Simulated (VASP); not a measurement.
Wanted: the native input for a VASP 6.6.1 run.

```yaml
Task: single point
Functional: PBE
Dispersion: D3(BJ)
Potentials_or_basis: VASP PAW PBE potentials, release 64 (Pb_d, Se)
Cutoff: 400 eV
k_mesh: 6 × 6 × 1
Occupations: gaussian, width 0.05 eV
Spin: no spin polarisation
Dipole_correction: yes
Further_INCAR_settings: ALGO = Normal; EDIFF = 1e-06; NBANDS = 28; NELMDL = -8
```

The structure of PbSe lies in POSCAR:

```
PbSe
1.0
    4.3779738953      0.0000000000      0.0000000000
    0.0000000000      4.3738038275      0.0000000000
    0.0000000000      0.0000000000     20.8451408417
Pb Se
2 2
Direct
    0.0301014273      0.2500000000      0.5669670757
    0.5301045150      0.7500000000      0.4330292634
    0.5299017337      0.7500000000      0.5682447018
    0.0298923240      0.2500000000      0.4317552982
```

One way to write it, as run:

INCAR

```
SYSTEM = PbSe
PREC = Accurate ; ENCUT = 400
EDIFF = 1E-6 ; ISMEAR = 0
SIGMA = 0.05 ; LREAL = .False.
LASPH = .True. ; NELM = 120
ALGO = Normal ; ISIF = 2
LWAVE = .False. ; LCHARG = .False.
LDIPOL = .True. ; IDIPOL = 3
DIPOL = 0.5 0.5 0.500 ; GGA = PE
IVDW = 12 ; NBANDS = 28
GGA_COMPAT = .False. ; NELMDL = -8
```

KPOINTS

```
Automatic mesh
0
Gamma
  6 6 1
  0 0 0
```

Potentials or basis: VASP PAW PBE potentials, release 64 (Pb_d, Se).

Launch:

```console
$ cat potpaw_PBE.64/Pb_d/POTCAR potpaw_PBE.64/Se/POTCAR > POTCAR
$ mpirun -np 1 vasp_std > vasp.out
```

It gave:

The largest force is 0.006 eV/Å. The band gap on the k mesh is 1.69 eV (least direct gap 1.70 eV) and the dispersion energy per atom is -0.237 eV.

Caveat: spin-orbit coupling is left out, which moves the levels of the heavy elements.

It used 170 s of CPU time on 1 thread of Intel Xeon 8259CL (shared host).
